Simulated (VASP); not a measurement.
Runs of VASP 6.6.1 on InAs. The structure is that of space group F-43m (No. 216), or close to it. The cells are those of the table. 

| level | cell | gap on the mesh (eV) | pressure (GPa) |
| --- | --- | --- | --- |
| r2SCAN | a = 4.321, b = 4.321, c = 4.271 Å, angles 60.4, 60.4, 59.2°, 2 atoms | 0.10 | (b) |
| r2SCAN | a = 4.320 Å, angles 60.0°, 2 atoms | (a) | 0.0 |
| PBE | a = 4.321, b = 4.321, c = 4.271 Å, angles 60.4, 60.4, 59.2°, 2 atoms | none | 2.7 |
| r2SCAN | a = 4.320, b = 4.320, c = 4.330 Å, angles 59.9, 59.9, 59.8°, 2 atoms | 0.06 | 0.0 |
| PBE | a = 4.320 Å, angles 60.0°, 2 atoms | none | 2.1 |

Alike in all rows: task single point; potentials or basis VASP PAW PBE potentials, release 64 (In_d, As); no spin polarisation; k mesh 8 × 8 × 8; cutoff (eV) 520; smearing fermi-dirac 0.02 eV.

Q: Fill in the values left out.

A: (a) 0.08; (b) 0.6.

Caveats: spin-orbit coupling is left out, which moves the levels of the heavy elements; the PAW data sets were made with another functional, which shifts forces and pressure a little (at least some runs); semilocal functionals underestimate gaps, so a narrow gap can read as zero (at least some runs).

A k mesh can miss the band edges, and the runs leave out spin-orbit coupling on As, In.

A gap of «none» marks levels without a gap at the run's occupations.

Wall time of the runs with 2 atoms in the input: PBE single point (2 runs), 34 to 68 s each; r2SCAN single point (3 runs), 2.2 to 4.5 min each. They ran on one MPI rank of Intel Xeon 8259CL. Launch command: `mpirun -np 1 vasp_std > vasp.out`. This isn't a like-for-like benchmark. The hosts were shared with other jobs.
